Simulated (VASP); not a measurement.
# Li2ScS2 (P4/mmm) in VASP: single point with PBE

Aim: the single point of Li2ScS2 with PBE.

All numbers are computed with VASP 6.6.1; they aren't measurements. Logs are shortened: lines on timing, memory, paths and dates and some standing lists are left out, and cuts for length are marked.

### 1 The cell of the first run

It takes space group P4/mmm (No. 123, tetragonal). The conventional cell has a = 3.431 Å, b = 3.431 Å, c = 6.447 Å, α = 90.00°, β = 90.00°, γ = 90.00°. Within 3.2 Å of Li (site symmetry mmm) lie 4 Li at 2.43 Å and 4 S at 2.45 Å. Sc (site symmetry 4/mmm) has 8 S at 2.84 Å and 4 Sc at 3.43 Å and 8 Li at 3.65 Å within 3.7 Å. Within 3.2 Å of S (site symmetry 4mm) lie 4 Li at 2.45 Å and 4 Sc at 2.84 Å and 1 S at 2.95 Å.

The cell was generated, and may not be a known phase.

### 2 Single point, PBE

INCAR reads:

```
PREC = Accurate ; ENCUT = 750
EDIFF = 1E-6 ; ISMEAR = 0
SIGMA = 0.2 ; LREAL = False
LASPH = True ; NELM = 120
ALGO = Normal ; ISIF = 2
LWAVE = False ; LCHARG = False
GGA = PE ; NBANDS = 22
GGA_COMPAT = False
```

KPOINTS reads:

```
Automatic mesh
0
Gamma
  4 4 3
```

POSCAR reads:

```
Li2ScS2
1.0
    3.4305608935      0.0000000000      0.0000000000
    0.0000000000      3.4305608935      0.0000000000
    0.0000000000      0.0000000000      6.4473257183
Li Sc S
2 1 2
Direct
    0.0000000000      0.5000000000      0.5000000000
    0.5000000000      0.0000000000      0.5000000000
    0.0000000000      0.0000000000      0.0000000000
    0.5000000000      0.5000000000      0.2290427590
    0.5000000000      0.5000000000      0.7709572410
```

Potentials or basis: VASP PAW PBE potentials, release 64 (Li_sv, Sc_sv, S).

Command:

```bash
cat potpaw_PBE.64/Li_sv/POTCAR potpaw_PBE.64/Sc_sv/POTCAR potpaw_PBE.64/S/POTCAR > POTCAR
mpirun -np 1 vasp_std > vasp.out
```

OUTCAR:

```text
PREC = Accurate
   ENCUT = 750
   EDIFF = 1E-6
   ISMEAR = 0
   LREAL = False
   LASPH = True
   NELM = 120
   ISIF = 2
   GGA = PE

 ion  position               nearest neighbor table
   1  0.000  0.500  0.500-   2 2.43   2 2.43   2 2.43   2 2.43   5 2.45   4 2.45   5 2.45   4 2.45

   2  0.500  0.000  0.500-   1 2.43   1 2.43   1 2.43   1 2.43   4 2.45   5 2.45   5 2.45   4 2.45

   3  0.000  0.000  0.000-   4 2.84   5 2.84   4 2.84   5 2.84   4 2.84   5 2.84   4 2.84   5 2.84

   4  0.500  0.500  0.229-   1 2.45   2 2.45   2 2.45   1 2.45   3 2.84   3 2.84   3 2.84   3 2.84

   5  0.500  0.500  0.771-   1 2.45   2 2.45   2 2.45   1 2.45   3 2.84   3 2.84   3 2.84   3 2.84

  LATTYP: Found a simple tetragonal cell.
 ALAT       =     3.4305608935
 C/A-ratio  =     1.8793794713

  Lattice vectors:

 A1 = (   3.4305608935,   0.0000000000,   0.0000000000)
 A2 = (   0.0000000000,   3.4305608935,   0.0000000000)
 A3 = (   0.0000000000,   0.0000000000,   6.4473257183)

Analysis of symmetry for initial positions (statically):
=====================================================================
 Subroutine PRICEL returns:
 Original cell was already a primitive cell.

 Routine SETGRP: Setting up the symmetry group for a
 simple tetragonal supercell.

 Subroutine GETGRP returns: Found 16 space group operations
 (whereof 16 operations were pure point group operations)
 out of a pool of 16 trial point group operations.

The static configuration has the point symmetry D_4h.

Analysis of symmetry for dynamics (positions and initial velocities):
=====================================================================
 Subroutine PRICEL returns:
 Original cell was already a primitive cell.

 Routine SETGRP: Setting up the symmetry group for a
 simple tetragonal supercell.

 Subroutine GETGRP returns: Found 16 space group operations
 (whereof 16 operations were pure point group operations)
 out of a pool of 16 trial point group operations.

The dynamic configuration has the point symmetry D_4h.

 Subroutine INISYM returns: Found 16 space group operations
 (whereof 16 operations are pure point group operations),
 and found     1 'primitive' translations

----------------------------------------------------------------------------------------

                                     Primitive cell

  volume of cell :      75.8770

[... 80 lines left out ...]
   NELM   =    120;   NELMIN=  2; NELMDL= -5     # of ELM steps
   EDIFF  = 0.1E-05   stopping-criterion for ELM
   LREAL  =      F    real-space projection
   EDIFFG = 0.1E-04   stopping-criterion for IOM
   NSW    =      0    number of steps for IOM
   IBRION =     -1    ionic relax: 0-MD 1-quasi-New 2-CG
   NFREE  =      0    steps in history (QN), initial steepest desc. (CG)
   ISIF   =      2    stress and relaxation
   ISYM   =      2    0-nonsym 1-usesym 2-fastsym
   POTIM  = 0.5000    time-step for ionic-motion
   TEBEG  =    0.0;   TEEND  =   0.0 temperature during run
   PSTRESS=    0.0 pullay stress
   NELECT =      29.0000    total number of electrons
   NUPDOWN=      -1.0000    fix difference up-down
   EMIN   =  10.00;   EMAX   =-10.00  energy-range for DOS
   EFERMI =   0.00;   METHOD = LEGACY
   ISMEAR =     0;   SIGMA  =   0.20  broadening in eV -4-tet -1-fermi 0-gaus
   EFERMI_NEDOS =   21; number of points for ismear=-14 and -15
   IALGO  =     38    algorithm
   IMIX   =      4    mixing-type and parameters
     AMIX     =   0.40;   BMIX     =  1.00
     AMIX_MAG =   1.60;   BMIX_MAG =  1.00
  volume/ion in A,a.u.               =      15.18       102.41
  Fermi-wavevector in a.u.,A,eV,Ry     =   1.188058  2.245104 19.204367  1.411481
  Thomas-Fermi vector in A             =   2.324196
   LORBIT       =      0    0 simple, 1 ext, 2 COOP (PROOUT), +10 PAW based schemes
   GGA     = PE    functional components
   LHFCALC =     F    Hartree Fock is set to
   AEXX    =    0.0000 exact exchange contribution
   IVDW    =     0    specifies the selected vdW correction
   LEPSILON=     F    determine dielectric tensor
   LRPA    =     F    only Hartree local field effects (RPA)
 non-spin polarized calculation
 Gauss-broadening in eV      SIGMA  =   0.20
  energy-cutoff  :      750.00
  volume of cell :       75.88
 maximum number of plane-waves:      3565
 NGX is ok and might be reduce to    32

 number of electron      29.0000009 magnetization

 Free energy of the ion-electron system (eV)
  ---------------------------------------------------
  ext. energy  EPLUGINS =         0.00000000
  ---------------------------------------------------
  free energy    TOTEN  =       -24.18528226 eV

  energy without entropy =      -24.14151921  energy(sigma->0) =      -24.16340073

 E-fermi :   5.6035     XC(G=0):  -9.9915

 val. band max:        5.5963884765   @ k =   0.5000   0.2500   0.3333
 cond. band min:       5.7562165460   @ k =   0.2500   0.2500   0.0000
 fundamental gap:      0.1598280694
 Fermi energy:         5.6035004365

 k-point     1 :       0.0000    0.0000    0.0000
  band No.  band energies     occupation
      1     -44.7084      2.00000
      2     -40.8517      2.00000
      3     -40.7166      2.00000
      4     -23.3574      2.00000
      5     -23.2332      2.00000
      6     -23.2332      2.00000
[... 289 lines left out ...]
     21       9.6884      0.00000
     22      10.0766      0.00000

------------------------ aborting loop because EDIFF is reached ----------------------------------------

  FORCE on cell =-STRESS in cart. coord.  units (eV):
  Direction    XX          YY          ZZ          XY          YZ          ZX
  --------------------------------------------------------------------------------------
  -------------------------------------------------------------------------------------
  Total        0.1669994      0.1669994      0.1214555      0.0000000      0.0000000      0.0000000
  in kB        3.5262702      3.5262702      2.5645893      0.0000000      0.0000000      0.0000000
  external PRESSURE =       3.2057099 kB  Pullay stress =       0.0000000 kB

 VOLUME and BASIS-vectors are now :
 -----------------------------------------------------------------------------
  energy-cutoff  :      750.00
  volume of cell :       75.88
      direct lattice vectors                 reciprocal lattice vectors
     3.430560894  0.000000000  0.000000000     0.291497522  0.000000000  0.000000000
     0.000000000  3.430560894  0.000000000     0.000000000  0.291497522  0.000000000
     0.000000000  0.000000000  6.447325718     0.000000000  0.000000000  0.155103068

 POSITION                                       TOTAL-FORCE (eV/Angst)
 -----------------------------------------------------------------------------------
      0.00000      1.71528      3.22366         0.000000     -0.000000      0.000000
      1.71528      0.00000      3.22366         0.000000     -0.000000      0.000000
      0.00000      0.00000      0.00000         0.000000     -0.000000      0.000000
      1.71528      1.71528      1.47671        -0.000000      0.000000      0.092449
      1.71528      1.71528      4.97061         0.000000     -0.000000     -0.092449
 -----------------------------------------------------------------------------------
    total drift:                                0.000000     -0.000000      0.000000

  FREE ENERGIE OF THE ION-ELECTRON SYSTEM (eV)
  ---------------------------------------------------
  free  energy   TOTEN  =       -24.1852822619 eV

  energy  without entropy=      -24.1415192059  energy(sigma->0) =      -24.16340073
```

stdout:

```text
POSCAR found type information on POSCAR LiScS
 POSCAR found :  3 types and       5 ions
 scaLAPACK will be used
 LDA part: xc-table for (Slater+PW92), standard interpolation
 POSCAR, INCAR and KPOINTS ok, starting setup
 FFT: planning ... GRIDC
 FFT: planning ... GRID_SOFT
 FFT: planning ... GRID
 WAVECAR not read
 entering main loop
```

It used 51 s of CPU time on 1 thread of Intel Xeon 8481C, on a shared host.

What came out:

* Free energy: -24.1853 eV
* Pressure: 0.3 GPa
* Largest force: 0.092 eV/Å
* Band gap on the k mesh: zero (an odd number of electrons rules out a gap without spin polarisation)

Forces on the atoms (eV/Å):
```
Li   0.000  0.000  0.000
Li   0.000  0.000  0.000
Sc   0.000  0.000  0.000
S    0.000  0.000  0.092
S    0.000  0.000 -0.092
```

Levels at points of the mesh, in eV from the Fermi level:
```csv
k point,band 12,band 13,band 14,band 15,band 16,band 17,band 18,band 19
"(0.00, 0.00, 0.00)",-1.94,-1.94,-1.56,-0.53,0.85,2.07,2.08,2.97
"(0.50, 0.00, 0.00)",-2.49,-1.44,-0.93,-0.67,1.58,2.17,2.37,2.50
"(0.50, 0.50, 0.00)",-4.67,-4.67,-1.06,-0.45,2.58,2.62,2.66,2.66
```

Caveat: the k points lie up to 0.46 Å⁻¹ apart, too coarse for converged energies and pressures of a metal.

The gap in the log of VASP goes by the Fermi energy; the results here count the filled bands.